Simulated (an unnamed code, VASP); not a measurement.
AlNi in VASP and in the unnamed code

Contents of INCAR:

```
PREC = Accurate ; ENCUT = 520
EDIFF = 1E-6 ; ISMEAR = 0
SIGMA = 0.15 ; LREAL = F
LASPH = T ; NELM = 60
ALGO = Fast ; ISIF = 2
LWAVE = F ; LCHARG = F
GGA = PS ; NBANDS = 28
```

The input KPOINTS:

```
Automatic mesh
0
Gamma
  15 15 5
```

POSCAR

```
AlNi
1.0
    0.0000000000     -2.8618233747      0.0000000000
    0.0000000000      0.0000000000     -2.8618233747
    9.7854701242     -0.4769705624     -0.4769705624
Al Ni
3 3
Direct
    0.9878143166     -0.0121856834      0.0731141003
    0.9390715831     -0.0609284169      0.3655705013
    0.8903288496     -0.1096711504      0.6580269023
    0.3659574829      0.3659574829      0.8042551028
    0.4634429499      0.4634429499      0.2193423008
    0.4147002164      0.4147002164      0.5117987018
```

Input for the unnamed code:

```yaml
crystal:
  lattice:
    - [0.0, -2.8618233747, 0.0]
    - [0.0, 0.0, -2.8618233747]
    - [9.7854701242, -0.4769705624, -0.4769705624]
  atoms:
    - { symbol: Al, position: [0.9878143166, -0.0121856834, 0.0731141003] }
    - { symbol: Al, position: [0.9390715831, -0.0609284169, 0.3655705013] }
    - { symbol: Al, position: [0.8903288496, -0.1096711504, 0.6580269023] }
    - { symbol: Ni, position: [0.3659574829, 0.3659574829, 0.8042551028] }
    - { symbol: Ni, position: [0.4634429499, 0.4634429499, 0.2193423008] }
    - { symbol: Ni, position: [0.4147002164, 0.4147002164, 0.5117987018] }
basis:
  ecutwfc: 520.0
kpoints:
  mp_grid: { grid: [15, 15, 5] }
hamiltonian:
  xc: pbesol
  pseudopotentials: { kind: paw, paw: { folder: soft_1 } }
scf:
  occupations: { method: gaussian, width: 0.15 }
output:
  forces: true
  stress: true
  eigenvalues: true
```

Alike in both runs: task single point; functional PBEsol; k mesh 15 × 15 × 5; occupations gaussian, width 0.15 eV; no spin polarisation.

|  | VASP | unnamed code |
| --- | --- | --- |
| version | VASP 6.6.1 | unnamed code |
| potentials or method | VASP PAW PBE potentials, release 64 (Al, Ni) | scalar-relativistic, plane waves, PAW |
| plane-wave cutoff (eV) | 520 | 520 |
| valence electrons in the cell | 39 | 63 |

The unnamed code gave:

| Item | Value |
| --- | --- |
| gap on the k mesh at the Fermi level (eV) | none |
| pressure (GPa) | -7.0 |
| traceless stress, the component that is largest in VASP (GPa) | -1.88 |
| rms of the force components (eV/Å) | 0.351 |

Question: Estimate VASP's values.

Answer: gap on the k mesh at the Fermi level (eV): none; pressure (GPa): -6.7; traceless stress, the component that is largest in VASP (GPa): -1.92; rms of the force components (eV/Å): 0.352.

VASP's potentials were made for PBE, not for PBEsol, and the unnamed code warns of the same on its side. Atom by atom the forces differ by 0.004 eV/Å (rms over components). A gap of «none» marks a metal or a gap that the smearing closes. With one functional, cell and mesh, what is left measures potentials, basis and numerics. VASP's potentials hold 39 valence electrons a cell and the unnamed code's 63, so a difference there can come from the potentials and not from the codes.

Run times:

|  | VASP | unnamed code |
| --- | --- | --- |
| wall time | not given | 38 s |
| run on | 1 core | 4 threads |
| processor | Intel Xeon 6975P-C (Granite Rapids) | Arm Neoverse V1 |
| launch command | `mpirun -np 1 vasp_std > vasp.out` | `dft run input.yaml --threads 4 --pin off --max-ram 8192MiB --backend cpu --events-out ev --progress --plain --runs-dir out` |

Each time is that of a single run on a shared host, so it is rough. A run may also have computed things that aren't shown. The unnamed code was a development build.
